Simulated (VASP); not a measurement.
# Mo18S35 (a cell with a defect) in VASP: further runs

Mo18S35 (a cell with a defect) is run at these levels: PBE; tasks: single point.

Program: VASP 6.6.1. These are calculated values, not measurements. Logs are shortened: lines on timing, memory, paths and dates and some standing lists are left out, and cuts for length are marked.

### Step 1. The cell of the first run

The cell holds a defect, 53 atoms: a = 9.367 Å, b = 9.367 Å, c = 12.083 Å, α = 90.00°, β = 90.00°, γ = 120.00°.

### Step 2. Single point, PBE

INCAR reads:

```
SYSTEM = Mo18S35
PREC = Accurate
ENCUT = 400
EDIFF = 1E-6
ISMEAR = -1
SIGMA = 0.01
LREAL = Auto
LASPH = .TRUE.
NELM = 120
ALGO = Normal
ISIF = 2
LWAVE = .FALSE.
LCHARG = .TRUE.
GGA = PE
LELF = .TRUE.
LVHAR = .TRUE.
NBANDS = 263
GGA_COMPAT = .FALSE.
```

KPOINTS reads:

```
regular mesh
0
G
  1 1 1
  0 0 0
```

POSCAR reads:

```
Mo18S35
1.0
    9.3669867967      0.0000000804      0.0000000000
   -4.6834934680      8.1120484826      0.0000000000
    0.0000000000      0.0000000000     12.0827026900
Mo S
18 35
Direct
    0.2242164861      0.1152069687      0.2510157851
    0.1112043486      0.2224272913      0.7493128798
    0.2278860833      0.4472141475      0.2483139343
    0.1111905980      0.5555921277      0.7493264460
    0.2242853694      0.7755489856      0.2510178009
    0.1109322055      0.8888973279      0.7491216921
    0.5557565142      0.1112091568      0.2531136340
    0.4442203432      0.2224460159      0.7493465541
    0.5527173835      0.4472560187      0.2481889596
    0.4442478443      0.5555468192      0.7501666876
    0.5526950137      0.7722040054      0.2481133756
    0.4442505023      0.8885825063      0.7492910171
    0.8887530316      0.1112089933      0.2531263341
    0.7776126112      0.2222513020      0.7490394972
    0.8887259855      0.4441273847      0.2530833882
    0.7773434659      0.5556386706      0.7493290712
    0.8844746174      0.7755258938      0.2510239948
    0.7773259823      0.8886055647      0.7492981010
    0.2221508932      0.1112802858      0.6201800019
    0.1170496007      0.2276113915      0.3805481985
    0.2219618140      0.1109678230      0.8785873068
    0.1103219089      0.2241905383      0.1216956148
    0.2235623164      0.4451900544      0.6199334821
    0.1170336456      0.5559635220      0.3805229242
    0.2216728735      0.4442347419      0.8788581863
    0.1102990554      0.5526457560      0.1216786999
    0.2221309594      0.7776743710      0.6201929553
    0.1110196669      0.8887406056      0.3784630294
    0.2220219119      0.7778498900      0.8785710183
    0.1109541574      0.8887025646      0.1233303707
    0.5549608615      0.1108991931      0.6202131183
    0.4439104475      0.2276963568      0.3804809641
    0.5554229966      0.1110667505      0.8783519073
    0.4470989590      0.2240818513      0.1216471549
    0.5546092334      0.4451869733      0.6199345292
    0.5555315897      0.4442922126      0.8788863676
    0.4443670529      0.5555357404      0.1190329861
    0.5545843110      0.7761907204      0.6198764211
    0.4439534943      0.8829054248      0.3804882259
    0.5555303948      0.7781019272      0.8788807075
    0.4471508657      0.8898152629      0.1215738995
    0.8889073965      0.1108865806      0.6201850855
    0.7777451646      0.2221903197      0.3832430549
    0.8886814141      0.1111163039      0.8783545828
    0.7777661018      0.2221550162      0.1241744026
    0.8889183707      0.4449449051      0.6202116000
    0.7721568906      0.5559264110      0.3804959720
    0.8886878087      0.4444697128      0.8783716524
    0.7758002556      0.5526632799      0.1215642484
    0.8885229996      0.7777053463      0.6201806844
    0.7721229389      0.8828549908      0.3804616329
    0.8888126970      0.7778899453      0.8785795878
    0.7758877074      0.8898259965      0.1215667424
```

Potentials or basis: VASP PAW PBE potentials, release 64 (Mo_sv, S).

Command:

```console
> cat potpaw_PBE.64/Mo_sv/POTCAR potpaw_PBE.64/S/POTCAR > POTCAR
> mpirun -np 1 vasp_gam > vasp.out
```

OUTCAR:

```text
SYSTEM = Mo18S35
   PREC = Accurate
   ENCUT = 400
   EDIFF = 1E-6
   ISMEAR = -1
   LREAL = Auto
   LASPH = .TRUE.
   NELM = 120
   ISIF = 2
   GGA = PE

 ion  position               nearest neighbor table
   1  0.224  0.115  0.251-  20 2.37  32 2.37  22 2.39  34 2.39  28 2.40  30 2.40   3 3.09   9 3.09
                            13 3.12   7 3.12   5 3.18  17 3.18
   2  0.111  0.222  0.749-  19 2.38  42 2.38  25 2.38  21 2.39  44 2.39  23 2.39   8 3.12  10 3.12
                             4 3.12   6 3.12  14 3.12  18 3.13
   3  0.228  0.447  0.248-  37 2.35  22 2.37  26 2.37  24 2.39  20 2.39   9 3.04  11 3.04   5 3.09
                             1 3.09  13 3.16  15 3.16
   4  0.111  0.556  0.749-  27 2.38  46 2.38  25 2.38  48 2.39  29 2.39  23 2.39  12 3.12  10 3.12
                             2 3.12   6 3.12  14 3.12  16 3.13
   5  0.224  0.776  0.251-  24 2.37  39 2.37  26 2.39  41 2.39  28 2.40  30 2.40  11 3.09   3 3.09
                            15 3.12   7 3.12   1 3.18  17 3.18
   6  0.111  0.889  0.749-  19 2.38  27 2.38  50 2.38  21 2.39  52 2.39  29 2.39   2 3.12   8 3.12
                            16 3.12   4 3.12  18 3.12  12 3.12
   7  0.556  0.111  0.253-  45 2.38  43 2.39  41 2.40  34 2.40  39 2.41  32 2.41  15 3.12  13 3.12
                             1 3.12   5 3.12  11 3.16   9 3.16
   8  0.444  0.222  0.749-  19 2.38  31 2.38  36 2.39  21 2.39  33 2.39  35 2.39   2 3.12  10 3.12
                            16 3.12   6 3.12  14 3.12  12 3.13
   9  0.553  0.447  0.248-  37 2.35  34 2.37  49 2.37  47 2.39  32 2.39   3 3.04  11 3.04  17 3.09
                             1 3.09   7 3.16  15 3.16
  10  0.444  0.556  0.750-  36 2.38  25 2.38  40 2.38  23 2.38  38 2.38  35 2.38  12 3.12  16 3.12
                            18 3.12   4 3.12   2 3.12   8 3.12
  11  0.553  0.772  0.248-  37 2.35  41 2.37  53 2.37  51 2.39  39 2.39   3 3.04   9 3.04   5 3.09
                            17 3.09   7 3.16  13 3.16
[... 47 lines left out ...]
  52  0.889  0.778  0.879-  18 2.39  16 2.39   6 2.39
  53  0.776  0.890  0.122-  11 2.37  17 2.39  13 2.40

  LATTYP: Found a hexagonal cell.
 ALAT       =     9.3669867967
 C/A-ratio  =     1.2899241722

  Lattice vectors:

 A1 = (   9.3669867967,   0.0000000804,   0.0000000000)
 A2 = (  -4.6834934680,   8.1120484826,   0.0000000000)
 A3 = (   0.0000000000,   0.0000000000,  12.0827026900)

Analysis of symmetry for initial positions (statically):
=====================================================================
 Subroutine PRICEL returns:
 Original cell was already a primitive cell.

 Routine SETGRP: Setting up the symmetry group for a
 hexagonal supercell.

 Subroutine GETGRP returns: Found  1 space group operations
 (whereof  1 operations were pure point group operations)
 out of a pool of 24 trial point group operations.

The static configuration has the point symmetry C_1 .

Analysis of symmetry for dynamics (positions and initial velocities):
=====================================================================
 Subroutine PRICEL returns:
 Original cell was already a primitive cell.

 Routine SETGRP: Setting up the symmetry group for a
 hexagonal supercell.

 Subroutine GETGRP returns: Found  1 space group operations
 (whereof  1 operations were pure point group operations)
 out of a pool of 24 trial point group operations.

The dynamic configuration has the point symmetry C_1 .

 Subroutine INISYM returns: Found  1 space group operations
 (whereof  1 operations are pure point group operations),
 and found     1 'primitive' translations

----------------------------------------------------------------------------------------

                                     Primitive cell

  volume of cell :     918.1096

  direct lattice vectors                    reciprocal lattice vectors
     9.366986797  0.000000080  0.000000000     0.106757917  0.061636713  0.000000000
    -4.683493468  8.112048483  0.000000000    -0.000000001  0.123273424  0.000000000
     0.000000000  0.000000000 12.082702690     0.000000000  0.000000000  0.082762940

  length of vectors
     9.366986797  9.366986797 12.082702690     0.123273424  0.123273424  0.082762940

  position of ions in fractional coordinates (direct lattice)
     0.224216486  0.115206969  0.251015785
     0.111204349  0.222427291  0.749312880
     0.227886083  0.447214147  0.248313934
     0.111190598  0.555592128  0.749326446
     0.224285369  0.775548986  0.251017801
     0.110932205  0.888897328  0.749121692
[... 45 lines left out ...]
     0.888812697  0.777889945  0.878579588
     0.775887707  0.889825997  0.121566742

  ion indices of the primitive-cell ions
   primitive index   ion index
                 1           1
                 2           2
                 3           3
                 4           4
                 5           5
                 6           6
[... 45 lines left out ...]
                52          52
                53          53

----------------------------------------------------------------------------------------

 KPOINTS: regular mesh

Automatic generation of k-mesh.
 Grid dimensions read from file:
 generate k-points for:    1    1    1

 Generating k-lattice:

  Cartesian coordinates                     Fractional coordinates (reciprocal lattice)
     0.106757917  0.061636713  0.000000000     1.000000000  0.000000000  0.000000000
    -0.000000001  0.123273424  0.000000000    -0.000000000  1.000000000  0.000000000
     0.000000000  0.000000000  0.082762940     0.000000000  0.000000000  1.000000000

  Length of vectors
     0.123273424  0.123273424  0.082762940

  Shift w.r.t. Gamma in fractional coordinates (k-lattice)
     0.000000000  0.000000000  0.000000000

 Subroutine IBZKPT returns following result:
 ===========================================

 Found      1 irreducible k-points:

 Following reciprocal coordinates:
            Coordinates               Weight
  0.000000  0.000000  0.000000      1.000000
   k-points           NKPTS =      1   k-points in BZ     NKDIM =      1   number of bands    NBANDS=    263
   number of dos      NEDOS =    301   number of ions     NIONS =     53
   total plane-waves  NPLWV = 327680
   dimension x,y,z NGX =    64 NGY =   64 NGZ =   80
   dimension x,y,z NGXF=   128 NGYF=  128 NGZF=  160
   ions per type =              18  35
   NGX,Y,Z   is equivalent  to a cutoff of  11.36, 11.36, 11.01 a.u.
   NGXF,Y,Z  is equivalent  to a cutoff of  22.72, 22.72, 22.01 a.u.
 SYSTEM =  Mo18S35
   PREC   = accura    normal or accurate (medium, high low for compatibility)
   ISTART =      0    job   : 0-new  1-cont  2-samecut
   ICHARG =      2    charge: 1-file 2-atom 10-const
   ISPIN  =      1    spin polarized calculation?
   LNONCOLLINEAR =      F non collinear calculations
   LSORBIT =      F    spin-orbit coupling
   LASPH  =      T    aspherical Exc in radial PAW
   ENCUT  =  400.0 eV  29.40 Ry    5.42 a.u.  15.28 15.28 19.70*2*pi/ulx,y,z
   NELM   =    120;   NELMIN=  2; NELMDL= -5     # of ELM steps
   EDIFF  = 0.1E-05   stopping-criterion for ELM
   LREAL  =      T    real-space projection
   EDIFFG = 0.1E-04   stopping-criterion for IOM
   NSW    =      0    number of steps for IOM
   IBRION =     -1    ionic relax: 0-MD 1-quasi-New 2-CG
   NFREE  =      0    steps in history (QN), initial steepest desc. (CG)
   ISIF   =      2    stress and relaxation
   ISYM   =      2    0-nonsym 1-usesym 2-fastsym
   POTIM  = 0.5000    time-step for ionic-motion
   TEBEG  =    0.0;   TEEND  =   0.0 temperature during run
   PSTRESS=    0.0 pullay stress
   NELECT =     462.0000    total number of electrons
   NUPDOWN=      -1.0000    fix difference up-down
   EMIN   =  10.00;   EMAX   =-10.00  energy-range for DOS
   EFERMI =   0.00;   METHOD = LEGACY
   ISMEAR =    -1;   SIGMA  =   0.01  broadening in eV -4-tet -1-fermi 0-gaus
   EFERMI_NEDOS =   21; number of points for ismear=-14 and -15
   IALGO  =     38    algorithm
   IMIX   =      4    mixing-type and parameters
     AMIX     =   0.40;   BMIX     =  1.00
     AMIX_MAG =   1.60;   BMIX_MAG =  1.00
  volume/ion in A,a.u.               =      17.32       116.90
  Fermi-wavevector in a.u.,A,eV,Ry     =   1.302139  2.460686 23.069572  1.695566
  Thomas-Fermi vector in A             =   2.433227
   LORBIT       =      0    0 simple, 1 ext, 2 COOP (PROOUT), +10 PAW based schemes
   GGA     = PE    functional components
   LHFCALC =     F    Hartree Fock is set to
   AEXX    =    0.0000 exact exchange contribution
   IVDW    =     0    specifies the selected vdW correction
   LEPSILON=     F    determine dielectric tensor
   LRPA    =     F    only Hartree local field effects (RPA)
 non-spin polarized calculation
  energy-cutoff  :      400.00
  volume of cell :      918.11
 maximum number of plane-waves:      8324
 NGX is ok and might be reduce to    64

 number of electron     462.0000001 magnetization

 Free energy of the ion-electron system (eV)
  ---------------------------------------------------
  ext. energy  EPLUGINS =         0.00000000
  ---------------------------------------------------
  free energy    TOTEN  =      -383.99481187 eV

  energy without entropy =     -383.99481187  energy(sigma->0) =     -383.99481187

 E-fermi :   8.2236     XC(G=0): -10.9985

 val. band max:        7.9378793131   @ k =   0.0000   0.0000   0.0000
 cond. band min:       8.4855188831   @ k =   0.0000   0.0000   0.0000
 fundamental gap:      0.5476395700
 Fermi energy:         8.2235515825

 k-point     1 :       0.0000    0.0000    0.0000
  band No.  band energies     occupation
      1     -53.4869      2.00000
      2     -53.4694      2.00000
      3     -53.4693      2.00000
      4     -53.4130      2.00000
      5     -53.4094      2.00000
      6     -53.3916      2.00000
[... 235 lines left out ...]
    242       9.4517      0.00000
    243       9.5120      0.00000
 [bands above 243 left out]

------------------------ aborting loop because EDIFF is reached ----------------------------------------

  FORCE on cell =-STRESS in cart. coord.  units (eV):
  Direction    XX          YY          ZZ          XY          YZ          ZX
  --------------------------------------------------------------------------------------
  -------------------------------------------------------------------------------------
  Total       36.4128669     36.4246522     33.2932221     -0.0041383     -0.0004447      0.0099848
  in kB       63.5434689     63.5640351     58.0994302     -0.0072217     -0.0007760      0.0174243
  external PRESSURE =      61.7356447 kB  Pullay stress =       0.0000000 kB

 VOLUME and BASIS-vectors are now :
 -----------------------------------------------------------------------------
  energy-cutoff  :      400.00
  volume of cell :      918.11
      direct lattice vectors                 reciprocal lattice vectors
     9.366986797  0.000000080  0.000000000     0.106757917  0.061636713  0.000000000
    -4.683493468  8.112048483  0.000000000    -0.000000001  0.123273424  0.000000000
     0.000000000  0.000000000 12.082702690     0.000000000  0.000000000  0.082762940

 POSITION                                       TOTAL-FORCE (eV/Angst)
 -----------------------------------------------------------------------------------
      1.56066      0.93456      3.03295         0.006738      0.005857      0.010330
     -0.00009      1.80434      9.05372         0.000211      0.000615     -0.001894
      0.04008      3.62782      3.00030        -0.004484      0.000911     -0.014265
     -1.56059      4.50699      9.05389         0.003659      0.002382     -0.001777
     -1.53140      6.29129      3.03297         0.000169      0.005732      0.005263
     -3.12404      7.21078      9.05141         0.000788     -0.001568     -0.003028
[... 45 lines left out ...]
      4.68225      6.31028     10.61562        -0.001218     -0.002051     -0.011003
      3.10024      7.21831      1.46885        -0.009468     -0.011880      0.017514
 -----------------------------------------------------------------------------------
    total drift:                                0.000750     -0.000503      0.003357

  FREE ENERGIE OF THE ION-ELECTRON SYSTEM (eV)
  ---------------------------------------------------
  free  energy   TOTEN  =      -383.9948118709 eV

  energy  without entropy=     -383.9948118709  energy(sigma->0) =     -383.99481187
```

Run time: 17 min. Hardware: 1 thread of Intel Xeon 8259CL, shared host; peak memory 0.62 GiB.

What came out:

| Item | Value |
| --- | --- |
| Free energy | -383.9948 eV |
| Pressure | 6.2 GPa |
| Largest force | 0.023 eV/Å |

Forces on the atoms (eV/Å):
```
Mo   0.007  0.006  0.010
Mo   0.000  0.001 -0.002
Mo  -0.004  0.001 -0.014
Mo   0.004  0.002 -0.002
Mo   0.000  0.006  0.005
Mo   0.001 -0.002 -0.003
Mo   0.002  0.003 -0.007
Mo  -0.001  0.000 -0.004
Mo   0.002 -0.010 -0.013
Mo   0.002 -0.001  0.000
Mo   0.005  0.007 -0.007
Mo  -0.005 -0.001  0.002
Mo  -0.003  0.000 -0.007
Mo   0.001  0.000 -0.004
Mo  -0.004  0.000  0.000
Mo   0.002 -0.001  0.000
Mo   0.006  0.006 -0.001
Mo   0.002 -0.002  0.001
S    0.000  0.001  0.015
S    0.002  0.005 -0.009
S    0.000  0.004 -0.010
S   -0.004  0.005  0.006
S   -0.003 -0.001  0.010
S    0.006  0.000 -0.007
S   -0.001  0.000 -0.009
S    0.004 -0.005  0.007
S    0.000  0.000  0.011
S   -0.005 -0.001 -0.014
S    0.002 -0.002 -0.011
S   -0.001  0.003  0.005
S   -0.003  0.000  0.012
S   -0.004  0.005 -0.010
S   -0.002  0.003 -0.009
S    0.003  0.010  0.010
S   -0.002  0.000  0.011
S    0.002 -0.002 -0.011
S    0.003 -0.001  0.010
S    0.001  0.002  0.014
S    0.002 -0.008 -0.011
S    0.001  0.002 -0.013
S    0.009 -0.010  0.014
S    0.002  0.001  0.016
S   -0.001 -0.001 -0.013
S    0.001  0.000 -0.011
S   -0.003  0.001  0.013
S    0.001 -0.001  0.013
S   -0.004  0.001 -0.009
S    0.001 -0.003 -0.011
S   -0.012 -0.002  0.020
S    0.000  0.000  0.013
S    0.000 -0.007 -0.006
S   -0.001 -0.002 -0.011
S   -0.009 -0.012  0.018
```

Caveat: the k points lie up to 0.77 Å⁻¹ apart.

(Part 1 of 2 ends here.)
